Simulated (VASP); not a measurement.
# TiSi8Mo3 (Cmmm) in VASP: single point with PBE

Aim: the single point of TiSi8Mo3 with PBE.

Program: VASP 6.6.1. These are calculated values, not measurements. Logs are shortened: lines on timing, memory, paths and dates and some standing lists are left out, and cuts for length are marked.

### 1 The cell of the first run

The structure is orthorhombic, space group Cmmm (No. 65). Conventional cell: a = 4.567 Å, b = 7.928 Å, c = 9.100 Å, α = 90.00°, β = 90.00°, γ = 90.00°. Within 3.5 Å of Ti (site symmetry mmm) lie 10 Si at 2.62 to 2.64 Å and 4 Mo at 3.23 Å. Within 3.5 Å of Si (site symmetry m2m) lie 9 Si at 2.63 to 3.22 Å and 3 Ti at 2.63 to 2.64 Å and 2 Mo at 2.64 Å. Within 3.5 Å of Si (site symmetry m) lie 9 Si at 2.62 to 3.23 Å and 1 Ti at 2.62 Å and 4 Mo at 2.63 to 2.65 Å. Within 3.5 Å of Si (site symmetry m2m) lie 5 Mo at 2.62 to 2.65 Å and 9 Si at 2.63 to 3.23 Å. Mo (site symmetry mm2) has 10 Si at 2.62 to 2.65 Å and 2 Mo at 3.22 Å and 2 Ti at 3.23 Å within 3.5 Å. Mo (site symmetry mmm) has 10 Si at 2.63 to 2.65 Å and 4 Mo at 3.22 Å within 3.5 Å.

### 2 Single point, PBE

INCAR reads:

```
SYSTEM = TiSi8Mo3
  ALGO = Normal
  EDIFF = 1E-6
  ENCUT = 520
  GGA = PE
  ISIF = 2
  ISMEAR = 0
  LASPH = .TRUE.
  LCHARG = .FALSE.
  LREAL = .FALSE.
  LWAVE = .FALSE.
  NBANDS = 55
  NELM = 100
  PREC = Accurate
  SIGMA = 0.1
```

KPOINTS reads:

```
k-points
0
G
  10 10 4
  0 0 0
```

POSCAR reads:

```
TiSi8Mo3
1.0
    2.2833275225     -3.9642368299      0.0000000000
    2.2833275225      3.9642368299      0.0000000000
    0.0000000000      0.0000000000      9.1000953888
Ti Si Mo
1 8 3
Direct
    0.0000000000      0.0000000000      0.0000000000
    0.6676631379      0.3323368621      0.0000000000
    0.1652648669      0.8347351331      0.7503715242
    0.6661592393      0.3338407607      0.5000000000
    0.1652648669      0.8347351331      0.2496284758
    0.3323368621      0.6676631379      0.0000000000
    0.8347351331      0.1652648669      0.7503715242
    0.3338407607      0.6661592393      0.5000000000
    0.8347351331      0.1652648669      0.2496284758
    0.5000000000      0.5000000000      0.7494055260
    0.0000000000      0.0000000000      0.5000000000
    0.5000000000      0.5000000000      0.2505944740
```

Potentials or basis: VASP PAW PBE potentials, release 64 (Ti_sv, Si, Mo_sv).

The run is started by

```bash
cat potpaw_PBE.64/Ti_sv/POTCAR potpaw_PBE.64/Si/POTCAR potpaw_PBE.64/Mo_sv/POTCAR > POTCAR
mpirun -np 1 vasp_std > vasp.out
```

OUTCAR:

```text
SYSTEM = TiSi8Mo3
   EDIFF = 1E-6
   ENCUT = 520
   GGA = PE
   ISIF = 2
   ISMEAR = 0
   LASPH = .TRUE.
   LREAL = .FALSE.
   NELM = 100
   PREC = Accurate

 ion  position               nearest neighbor table
   1  0.000  0.000  0.000-   3 2.62   5 2.62   7 2.62   9 2.62   2 2.63   6 2.63   2 2.64   6 2.64
                             2 2.64   6 2.64
   2  0.668  0.332  0.000-   7 2.63   9 2.63   6 2.63   6 2.63   1 2.63  12 2.64  10 2.64   1 2.64
                             1 2.64   6 2.66
   3  0.165  0.835  0.750-   7 2.62   1 2.62  11 2.63   6 2.63  10 2.63  10 2.63   8 2.64   7 2.65
                             7 2.65  10 2.65
   4  0.666  0.334  0.500-  10 2.62  12 2.62   8 2.63  11 2.64  11 2.64   9 2.64   7 2.64   8 2.64
                             8 2.64  11 2.65
   5  0.165  0.835  0.250-   9 2.62   1 2.62  11 2.63   6 2.63  12 2.63  12 2.63   8 2.64   9 2.65
                             9 2.65  12 2.65
   6  0.332  0.668  0.000-   3 2.63   5 2.63   2 2.63   2 2.63   1 2.63  12 2.64  10 2.64   1 2.64
                             1 2.64   2 2.66
   7  0.835  0.165  0.750-   3 2.62   1 2.62  11 2.63   2 2.63  10 2.63  10 2.63   4 2.64   3 2.65
                             3 2.65  10 2.65
   8  0.334  0.666  0.500-  10 2.62  12 2.62   4 2.63  11 2.64  11 2.64   5 2.64   3 2.64   4 2.64
                             4 2.64  11 2.65
   9  0.835  0.165  0.250-   5 2.62   1 2.62  11 2.63   2 2.63  12 2.63  12 2.63   4 2.64   5 2.65
                             5 2.65  12 2.65
  10  0.500  0.500  0.749-   4 2.62   8 2.62   3 2.63   7 2.63   3 2.63   7 2.63   6 2.64   2 2.64
                             7 2.65   3 2.65  11 3.22  11 3.22
  11  0.000  0.000  0.500-   3 2.63   5 2.63   7 2.63   9 2.63   4 2.64   8 2.64   4 2.64   8 2.64
                             8 2.65   4 2.65  10 3.22  12 3.22  10 3.22  12 3.22
  12  0.500  0.500  0.251-   4 2.62   8 2.62   5 2.63   9 2.63   5 2.63   9 2.63   6 2.64   2 2.64
                             5 2.65   9 2.65  11 3.22  11 3.22

  LATTYP: Found a base centered orthorhombic cell.
 ALAT       =     4.5666550450
 B/A-ratio  =     1.7361665336
 C/A-ratio  =     1.9927266893

  Lattice vectors:

 A1 = (   2.2833275225,  -3.9642368299,   0.0000000000)
 A2 = (   2.2833275225,   3.9642368299,   0.0000000000)
 A3 = (   0.0000000000,   0.0000000000,   9.1000953888)

Analysis of symmetry for initial positions (statically):
=====================================================================
 Subroutine PRICEL returns:
 Original cell was already a primitive cell.

 Routine SETGRP: Setting up the symmetry group for a
 base centered orthorhombic supercell.

 Subroutine GETGRP returns: Found  8 space group operations
 (whereof  8 operations were pure point group operations)
 out of a pool of  8 trial point group operations.

The static configuration has the point symmetry D_2h.

Analysis of symmetry for dynamics (positions and initial velocities):
=====================================================================
 Subroutine PRICEL returns:
 Original cell was already a primitive cell.

 Routine SETGRP: Setting up the symmetry group for a
 base centered orthorhombic supercell.

 Subroutine GETGRP returns: Found  8 space group operations
 (whereof  8 operations were pure point group operations)
 out of a pool of  8 trial point group operations.

The dynamic configuration has the point symmetry D_2h.

 Subroutine INISYM returns: Found  8 space group operations
 (whereof  8 operations are pure point group operations),
 and found     1 'primitive' translations

----------------------------------------------------------------------------------------

                                     Primitive cell

  volume of cell :     164.7418

  direct lattice vectors                    reciprocal lattice vectors
     2.283327523 -3.964236830  0.000000000     0.218978659 -0.126127681  0.000000000
     2.283327523  3.964236830  0.000000000     0.218978659  0.126127681  0.000000000
     0.000000000  0.000000000  9.100095389     0.000000000  0.000000000  0.109888958

  length of vectors
     4.574795976  4.574795976  9.100095389     0.252705056  0.252705056  0.109888958

[... 36 lines left out ...]

 Generating k-lattice:

  Cartesian coordinates                     Fractional coordinates (reciprocal lattice)
     0.021897866 -0.012612768  0.000000000     0.100000000 -0.000000000  0.000000000
     0.021897866  0.012612768  0.000000000    -0.000000000  0.100000000  0.000000000
     0.000000000  0.000000000  0.027472240     0.000000000  0.000000000  0.250000000

  Length of vectors
     0.025270506  0.025270506  0.027472240

  Shift w.r.t. Gamma in fractional coordinates (k-lattice)
     0.000000000  0.000000000  0.000000000

 Subroutine IBZKPT returns following result:
 ===========================================

 Found     93 irreducible k-points:

 Following reciprocal coordinates:
            Coordinates               Weight
  0.000000  0.000000  0.000000      1.000000
  0.100000  0.000000  0.000000      4.000000
  0.200000  0.000000  0.000000      4.000000
  0.300000  0.000000  0.000000      4.000000
  0.400000  0.000000  0.000000      4.000000
  0.500000  0.000000  0.000000      2.000000
[... 16 lines left out ...]
  0.300000  0.300000  0.000000      2.000000
  0.400000  0.300000  0.000000      4.000000
 [... further k-points ...]
   k-points           NKPTS =     93   k-points in BZ     NKDIM =     93   number of bands    NBANDS=     55
   number of dos      NEDOS =    301   number of ions     NIONS =     12
   total plane-waves  NPLWV =  90720
   dimension x,y,z NGX =    36 NGY =   36 NGZ =   70
   dimension x,y,z NGXF=    72 NGYF=   72 NGZF=  140
   ions per type =               1   8   3
   NGX,Y,Z   is equivalent  to a cutoff of  13.08, 13.08, 12.79 a.u.
   NGXF,Y,Z  is equivalent  to a cutoff of  26.16, 26.16, 25.58 a.u.
 SYSTEM =  TiSi8Mo3
   PREC   = accura    normal or accurate (medium, high low for compatibility)
   ISTART =      0    job   : 0-new  1-cont  2-samecut
   ICHARG =      2    charge: 1-file 2-atom 10-const
   ISPIN  =      1    spin polarized calculation?
   LNONCOLLINEAR =      F non collinear calculations
   LSORBIT =      F    spin-orbit coupling
   LASPH  =      T    aspherical Exc in radial PAW
   ENCUT  =  520.0 eV  38.22 Ry    6.18 a.u.   8.51  8.51 16.92*2*pi/ulx,y,z
   NELM   =    100;   NELMIN=  2; NELMDL= -5     # of ELM steps
   EDIFF  = 0.1E-05   stopping-criterion for ELM
   LREAL  =      F    real-space projection
   EDIFFG = 0.1E-04   stopping-criterion for IOM
   NSW    =      0    number of steps for IOM
   IBRION =     -1    ionic relax: 0-MD 1-quasi-New 2-CG
   NFREE  =      0    steps in history (QN), initial steepest desc. (CG)
   ISIF   =      2    stress and relaxation
   ISYM   =      2    0-nonsym 1-usesym 2-fastsym
   POTIM  = 0.5000    time-step for ionic-motion
   TEBEG  =    0.0;   TEEND  =   0.0 temperature during run
   PSTRESS=    0.0 pullay stress
   NELECT =      86.0000    total number of electrons
   NUPDOWN=      -1.0000    fix difference up-down
   EMIN   =  10.00;   EMAX   =-10.00  energy-range for DOS
   EFERMI =   0.00;   METHOD = LEGACY
   ISMEAR =     0;   SIGMA  =   0.10  broadening in eV -4-tet -1-fermi 0-gaus
   EFERMI_NEDOS =   21; number of points for ismear=-14 and -15
   IALGO  =     38    algorithm
   IMIX   =      4    mixing-type and parameters
     AMIX     =   0.40;   BMIX     =  1.00
     AMIX_MAG =   1.60;   BMIX_MAG =  1.00
  volume/ion in A,a.u.               =      13.73        92.64
  Fermi-wavevector in a.u.,A,eV,Ry     =   1.318175  2.490990 23.641283  1.737585
  Thomas-Fermi vector in A             =   2.448164
   LORBIT       =      0    0 simple, 1 ext, 2 COOP (PROOUT), +10 PAW based schemes
   GGA     = PE    functional components
   LHFCALC =     F    Hartree Fock is set to
   AEXX    =    0.0000 exact exchange contribution
   IVDW    =     0    specifies the selected vdW correction
   LEPSILON=     F    determine dielectric tensor
   LRPA    =     F    only Hartree local field effects (RPA)
 non-spin polarized calculation
 Gauss-broadening in eV      SIGMA  =   0.10
  energy-cutoff  :      520.00
  volume of cell :      164.74
 maximum number of plane-waves:      4478
 NGX is ok and might be reduce to    36
   NGX = 17   NGY = 17   NGZ = 33

 number of electron      85.9999983 magnetization

 Free energy of the ion-electron system (eV)
  ---------------------------------------------------
  ext. energy  EPLUGINS =         0.00000000
  ---------------------------------------------------
  free energy    TOTEN  =       -89.68105398 eV

  energy without entropy =      -89.66186685  energy(sigma->0) =      -89.67146041

 E-fermi :  11.3670     XC(G=0): -12.1976

 val. band max:       11.3657260568   @ k =   0.4000   0.4000   0.0000
 cond. band min:      11.3717938564   @ k =   0.5000   0.2000   0.2500
 fundamental gap:      0.0060677996
 Fermi energy:        11.3669748609

 k-point     1 :       0.0000    0.0000    0.0000
  band No.  band energies     occupation
      1     -49.2663      2.00000
      2     -49.2530      2.00000
      3     -49.2428      2.00000
      4     -44.7775      2.00000
      5     -23.4988      2.00000
      6     -23.4885      2.00000
[... 1381 lines left out ...]
     54      14.8267      0.00000
     55      14.9497      0.00000

 [... further k-points ...]

------------------------ aborting loop because EDIFF is reached ----------------------------------------

  FORCE on cell =-STRESS in cart. coord.  units (eV):
  Direction    XX          YY          ZZ          XY          YZ          ZX
  --------------------------------------------------------------------------------------
  -------------------------------------------------------------------------------------
  Total        0.0992132      0.0722815      0.1014288     -0.0000000      0.0000000      0.0000000
  in kB        0.9648867      0.7029656      0.9864344     -0.0000000      0.0000000      0.0000000
  external PRESSURE =       0.8847622 kB  Pullay stress =       0.0000000 kB

 VOLUME and BASIS-vectors are now :
 -----------------------------------------------------------------------------
  energy-cutoff  :      520.00
  volume of cell :      164.74
      direct lattice vectors                 reciprocal lattice vectors
     2.283327523 -3.964236830  0.000000000     0.218978659 -0.126127681  0.000000000
     2.283327523  3.964236830  0.000000000     0.218978659  0.126127681  0.000000000
     0.000000000  0.000000000  9.100095389     0.000000000  0.000000000  0.109888958

 POSITION                                       TOTAL-FORCE (eV/Angst)
 -----------------------------------------------------------------------------------
      0.00000      0.00000      0.00000        -0.000000      0.000000     -0.000000
      2.28333     -1.32931      0.00000        -0.000000     -0.000731     -0.000000
      2.28333      2.65394      6.82845        -0.000000     -0.002832      0.002998
      2.28333     -1.31739      4.55005        -0.000000     -0.005522     -0.000000
      2.28333      2.65394      2.27164        -0.000000     -0.002832     -0.002998
      2.28333      1.32931      0.00000        -0.000000      0.000731     -0.000000
      2.28333     -2.65394      6.82845        -0.000000      0.002832      0.002998
      2.28333      1.31739      4.55005        -0.000000      0.005522     -0.000000
      2.28333     -2.65394      2.27164        -0.000000      0.002832     -0.002998
      2.28333      0.00000      6.81966         0.000000      0.000000      0.003631
      0.00000      0.00000      4.55005        -0.000000      0.000000     -0.000000
      2.28333      0.00000      2.28043         0.000000      0.000000     -0.003631
 -----------------------------------------------------------------------------------
    total drift:                               -0.000000      0.000000      0.000000

  FREE ENERGIE OF THE ION-ELECTRON SYSTEM (eV)
  ---------------------------------------------------
  free  energy   TOTEN  =       -89.6810539756 eV

  energy  without entropy=      -89.6618668471  energy(sigma->0) =      -89.67146041
```

It took 25 min on 1 thread of Intel Xeon 8259CL, shared host; peak memory 0.76 GiB.

What came out:

| Quantity | Value |
| --- | --- |
| Free energy | -89.6811 eV |
| Pressure | 0.1 GPa |
| Largest force | 0.006 eV/Å |
| Band gap on the k mesh | zero (bands 43 and 44 overlap by 0.78 eV) |

Forces on the atoms (eV/Å):
```
Ti   0.000  0.000  0.000
Si   0.000 -0.001  0.000
Si   0.000 -0.003  0.003
Si   0.000 -0.006  0.000
Si   0.000 -0.003 -0.003
Si   0.000  0.001  0.000
Si   0.000  0.003  0.003
Si   0.000  0.006  0.000
Si   0.000  0.003 -0.003
Mo   0.000  0.000  0.004
Mo   0.000  0.000  0.000
Mo   0.000  0.000 -0.004
```
